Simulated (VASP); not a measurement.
# La (P6_3/mmc) in VASP: a series of runs

Runs on La. Level: LDA. Tasks: electric field gradients.

Everything below comes from runs of VASP 6.6.1. Logs are shortened: lines on timing, memory, paths and dates and some standing lists are left out, and cuts for length are marked.

### 1 The cell of the first run

Symmetry: P6_3/mmc, No. 194, hexagonal system. The conventional cell has a = 3.788 Å, b = 3.788 Å, c = 6.070 Å, α = 90.00°, β = 90.00°, γ = 120.00°. Within 4.9 Å of La (site symmetry -6m2) lie 12 La at 3.74 to 3.79 Å.

### 2 Electric field gradients, LDA (equal xx and yy strain of +1 %)

INCAR reads:

```
ALGO = Normal
EDIFF = 1E-8
ENCUT = 400
GGA_COMPAT = F
ISIF = 2
ISMEAR = -1
LASPH = T
LCHARG = F
LEFG = T
LMAXMIX = 6
LREAL = F
LWAVE = F
NBANDS = 18
NELM = 200
PREC = Accurate
SIGMA = 0.05
```

KPOINTS reads:

```
k-points
0
Gamma
  11 11 6
```

POSCAR reads:

```
La
1.0
    3.7875020712      0.0000000000      0.0000000000
   -1.8937510356      3.2800730105      0.0000000000
    0.0000000000      0.0000000000      6.0700000000
La
2
Direct
    0.3333333333      0.6666666667      0.2500000000
    0.6666666667      0.3333333333      0.7500000000
```

Potentials or basis: VASP PAW LDA potentials, release 64 (La).

Started as:

```console
$ cat potpaw_LDA.64/La/POTCAR > POTCAR
$ mpirun -np 1 vasp_std > vasp.out
```

OUTCAR:

```text
EDIFF = 1E-8
   ENCUT = 400
   ISIF = 2
   ISMEAR = -1
   LASPH = T
   LREAL = F
   NELM = 200
   PREC = Accurate

 ion  position               nearest neighbor table
   1  0.333  0.667  0.250-
   2  0.667  0.333  0.750-

  LATTYP: Found a hexagonal cell.
 ALAT       =     3.7875020712
 C/A-ratio  =     1.6026393876

  Lattice vectors:

 A1 = (   3.7875020712,   0.0000000000,   0.0000000000)
 A2 = (  -1.8937510356,   3.2800730105,   0.0000000000)
 A3 = (   0.0000000000,   0.0000000000,   6.0700000000)

Analysis of symmetry for initial positions (statically):
=====================================================================
 Subroutine PRICEL returns:
 Original cell was already a primitive cell.

 Routine SETGRP: Setting up the symmetry group for a
 hexagonal supercell.

 Subroutine GETGRP returns: Found 24 space group operations
 (whereof 12 operations were pure point group operations)
 out of a pool of 24 trial point group operations.

The static configuration has the point symmetry D_3d.
 The point group associated with its full space group is D_6h.

Analysis of symmetry for dynamics (positions and initial velocities):
=====================================================================
 Subroutine PRICEL returns:
 Original cell was already a primitive cell.

 Routine SETGRP: Setting up the symmetry group for a
 hexagonal supercell.

 Subroutine GETGRP returns: Found 24 space group operations
 (whereof 12 operations were pure point group operations)
 out of a pool of 24 trial point group operations.

The dynamic configuration has the point symmetry D_3d.
 The point group associated with its full space group is D_6h.

 Subroutine INISYM returns: Found 24 space group operations
 (whereof 12 operations are pure point group operations),
 and found     1 'primitive' translations

----------------------------------------------------------------------------------------

                                     Primitive cell

  volume of cell :      75.4093

  direct lattice vectors                    reciprocal lattice vectors
     3.787502071  0.000000000  0.000000000     0.264026258  0.152435631  0.000000000
    -1.893751036  3.280073011  0.000000000     0.000000000  0.304871263  0.000000000
     0.000000000  0.000000000  6.070000000     0.000000000  0.000000000  0.164744646

  length of vectors
     3.787502071  3.787502071  6.070000000     0.304871263  0.304871263  0.164744646

  position of ions in fractional coordinates (direct lattice)
     0.333333333  0.666666667  0.250000000
     0.666666667  0.333333333  0.750000000

  ion indices of the primitive-cell ions
   primitive index   ion index
                 1           1
                 2           2

----------------------------------------------------------------------------------------

 KPOINTS: k-points

Automatic generation of k-mesh.
 Grid dimensions read from file:
 generate k-points for:   11   11    6

 Generating k-lattice:

  Cartesian coordinates                     Fractional coordinates (reciprocal lattice)
     0.024002387  0.013857785  0.000000000     0.090909091  0.000000000  0.000000000
     0.000000000  0.027715569  0.000000000     0.000000000  0.090909091  0.000000000
     0.000000000  0.000000000  0.027457441     0.000000000  0.000000000  0.166666667

  Length of vectors
     0.027715569  0.027715569  0.027457441

  Shift w.r.t. Gamma in fractional coordinates (k-lattice)
     0.000000000  0.000000000  0.000000000

 Subroutine IBZKPT returns following result:
 ===========================================

 Found     64 irreducible k-points:

 Following reciprocal coordinates:
            Coordinates               Weight
  0.000000  0.000000  0.000000      1.000000
  0.090909  0.000000  0.000000      6.000000
  0.181818  0.000000  0.000000      6.000000
  0.272727  0.000000  0.000000      6.000000
  0.363636  0.000000  0.000000      6.000000
  0.454545  0.000000  0.000000      6.000000
[... 16 lines left out ...]
  0.090909  0.090909  0.166667     12.000000
  0.181818  0.090909  0.166667     24.000000
 [... further k-points ...]
   k-points           NKPTS =     64   k-points in BZ     NKDIM =     64   number of bands    NBANDS=     18
   number of dos      NEDOS =    301   number of ions     NIONS =      2
   total plane-waves  NPLWV =  31360
   dimension x,y,z NGX =    28 NGY =   28 NGZ =   40
   dimension x,y,z NGXF=    56 NGYF=   56 NGZF=   80
   ions per type =               2
   NGX,Y,Z   is equivalent  to a cutoff of  12.29, 12.29, 10.96 a.u.
   NGXF,Y,Z  is equivalent  to a cutoff of  24.58, 24.58, 21.91 a.u.
 SYSTEM =  unknown system
   PREC   = accura    normal or accurate (medium, high low for compatibility)
   ISTART =      0    job   : 0-new  1-cont  2-samecut
   ICHARG =      2    charge: 1-file 2-atom 10-const
   ISPIN  =      1    spin polarized calculation?
   LNONCOLLINEAR =      F non collinear calculations
   LSORBIT =      F    spin-orbit coupling
   LASPH  =      T    aspherical Exc in radial PAW
   ENCUT  =  400.0 eV  29.40 Ry    5.42 a.u.   6.18  6.18  9.90*2*pi/ulx,y,z
   NELM   =    200;   NELMIN=  2; NELMDL= -5     # of ELM steps
   EDIFF  = 0.1E-07   stopping-criterion for ELM
   LREAL  =      F    real-space projection
   EDIFFG = 0.1E-06   stopping-criterion for IOM
   NSW    =      0    number of steps for IOM
   IBRION =     -1    ionic relax: 0-MD 1-quasi-New 2-CG
   NFREE  =      0    steps in history (QN), initial steepest desc. (CG)
   ISIF   =      2    stress and relaxation
   ISYM   =      2    0-nonsym 1-usesym 2-fastsym
   POTIM  = 0.5000    time-step for ionic-motion
   TEBEG  =    0.0;   TEEND  =   0.0 temperature during run
   PSTRESS=    0.0 pullay stress
   NELECT =      22.0000    total number of electrons
   NUPDOWN=      -1.0000    fix difference up-down
   EMIN   =  10.00;   EMAX   =-10.00  energy-range for DOS
   EFERMI =   0.00;   METHOD = LEGACY
   ISMEAR =    -1;   SIGMA  =   0.05  broadening in eV -4-tet -1-fermi 0-gaus
   EFERMI_NEDOS =   21; number of points for ismear=-14 and -15
   IALGO  =     38    algorithm
   IMIX   =      4    mixing-type and parameters
     AMIX     =   0.40;   BMIX     =  1.00
     AMIX_MAG =   1.60;   BMIX_MAG =  1.00
  volume/ion in A,a.u.               =      37.70       254.44
  Fermi-wavevector in a.u.,A,eV,Ry     =   1.085777  2.051821 16.040072  1.178912
  Thomas-Fermi vector in A             =   2.221899
   LORBIT       =      0    0 simple, 1 ext, 2 COOP (PROOUT), +10 PAW based schemes
   GGA     = CA    functional components
   LHFCALC =     F    Hartree Fock is set to
   AEXX    =    0.0000 exact exchange contribution
   IVDW    =     0    specifies the selected vdW correction
   LEPSILON=     F    determine dielectric tensor
   LRPA    =     F    only Hartree local field effects (RPA)
 non-spin polarized calculation
  energy-cutoff  :      400.00
  volume of cell :       75.41
 maximum number of plane-waves:      1387
 NGX is ok and might be reduce to    28

 number of electron      21.9999995 magnetization

 Free energy of the ion-electron system (eV)
  ---------------------------------------------------
  ext. energy  EPLUGINS =         0.00000000
  ---------------------------------------------------
  free energy    TOTEN  =       -10.97779767 eV

  energy without entropy =      -10.94281214  energy(sigma->0) =      -10.96030491

 E-fermi :   7.5031     XC(G=0):  -9.7031

 val. band max:        7.4905398394   @ k =   0.1818   0.0909   0.0000
 cond. band min:       7.5283392928   @ k =   0.0909   0.0909   0.5000
 fundamental gap:      0.0377994534
 Fermi energy:         7.5030511929

 k-point     1 :       0.0000    0.0000    0.0000
  band No.  band energies     occupation
      1     -25.2596      2.00000
      2     -25.0588      2.00000
      3      -9.6338      2.00000
      4      -8.4770      2.00000
      5      -8.4770      2.00000
      6      -8.2871      2.00000
[... 10 lines left out ...]
     17       9.0572      0.00000
     18       9.0934      0.00000

 k-point     2 :       0.0909    0.0000    0.0000
  band No.  band energies     occupation
      1     -25.2471      2.00000
      2     -25.0533      2.00000
      3      -9.6002      2.00000
      4      -8.5618      2.00000
      5      -8.5040      2.00000
      6      -8.3745      2.00000
[... 10 lines left out ...]
     17       9.0242      0.00000
     18       9.0663      0.00000
[... 442 lines left out ...]
 k-point    24 :       0.1818    0.0909    0.1667
  band No.  band energies     occupation
      1     -25.1723      2.00000
      2     -25.0388      2.00000
      3      -9.3844      2.00000
      4      -8.8995      2.00000
      5      -8.8352      2.00000
      6      -8.6068      2.00000
[... 10 lines left out ...]
     17       9.0890      0.00000
     18       9.1139      0.00000

 [... further k-points ...]
[... 5 lines left out ...]
  --------------------------------------------------------------------------------------
  -------------------------------------------------------------------------------------
  Total       -1.6369672     -1.6369672     -1.6234122      0.0000000      0.0000000      0.0000000
  in kB      -34.7796721    -34.7796721    -34.4916769      0.0000000      0.0000000      0.0000000
  external PRESSURE =     -34.6836737 kB  Pullay stress =       0.0000000 kB

 VOLUME and BASIS-vectors are now :
 -----------------------------------------------------------------------------
  energy-cutoff  :      400.00
  volume of cell :       75.41
      direct lattice vectors                 reciprocal lattice vectors
     3.787502071  0.000000000  0.000000000     0.264026258  0.152435631  0.000000000
    -1.893751036  3.280073011  0.000000000     0.000000000  0.304871263  0.000000000
     0.000000000  0.000000000  6.070000000     0.000000000  0.000000000  0.164744646

 POSITION                                       TOTAL-FORCE (eV/Angst)
 -----------------------------------------------------------------------------------
     -0.00000      2.18672      1.51750        -0.000000      0.000000      0.000000
      1.89375      1.09336      4.55250         0.000000     -0.000000      0.000000
 -----------------------------------------------------------------------------------
    total drift:                               -0.000000      0.000000     -0.000000

  FREE ENERGIE OF THE ION-ELECTRON SYSTEM (eV)
  ---------------------------------------------------
  free  energy   TOTEN  =       -10.9777976742 eV

  energy  without entropy=      -10.9428121426  energy(sigma->0) =      -10.96030491

 Electric field gradients (V/A^2)
---------------------------------------------------------------------
 ion       V_xx      V_yy      V_zz      V_xy      V_xz      V_yz
---------------------------------------------------------------------
   1      -8.674    -8.674    17.348     0.001     0.000    -0.000
   2      -8.674    -8.674    17.348     0.001    -0.000     0.000
---------------------------------------------------------------------

 Electric field gradients after diagonalization (V/A^2)
 (convention: |V_zz| > |V_xx| > |V_yy|)
----------------------------------------------------------------------
 ion       V_xx      V_yy      V_zz     asymmetry (V_yy - V_xx)/ V_zz
----------------------------------------------------------------------
   1      -8.675    -8.673    17.348       0.000
   2      -8.675    -8.673    17.348       0.000
----------------------------------------------------------------------

           NMR quadrupolar parameters

 Cq : quadrupolar parameter    Cq=e*Q*V_zz/h
 eta: asymmetry parameters     (V_yy - V_xx)/ V_zz
 Q  : nuclear electric quadrupole moment in mb (millibarn)
----------------------------------------------------------------------
 ion       Cq(MHz)       eta       Q (mb)
----------------------------------------------------------------------
   1       0.042       0.000       1.000
   2       0.042       0.000       1.000
----------------------------------------------------------------------
```

Wall time 68 s (1 thread of Intel Xeon 8481C, shared host); peak memory 0.2 GiB.

What came out:

- Free energy: -10.9778 eV
- Pressure: -3.5 GPa
- Band gap on the k mesh: zero (bands 11 and 12 overlap by 1.34 eV)
- Largest electric field gradient by atom: La +17.3 V/Å²

Electric field gradients, principal values (V/Å²):
| atom | least | middle | greatest (by size) |
| --- | --- | --- | --- |
| 1 La | -8.673 | -8.675 | 17.348 |
| 2 La | -8.673 | -8.675 | 17.348 |

Caveat: the cell differs from its parent crystal (equal xx and yy strain of +1 %); the cell stands under tension; without QUAD_EFG the Cq values of the log hold for a quadrupole moment of 1 mb, not for the nuclei; spin-orbit coupling is left out, which moves the levels of the heavy elements.

(Part 1 of 2 ends here.)

The gap in the log of VASP goes by the Fermi energy; the results here count the filled bands.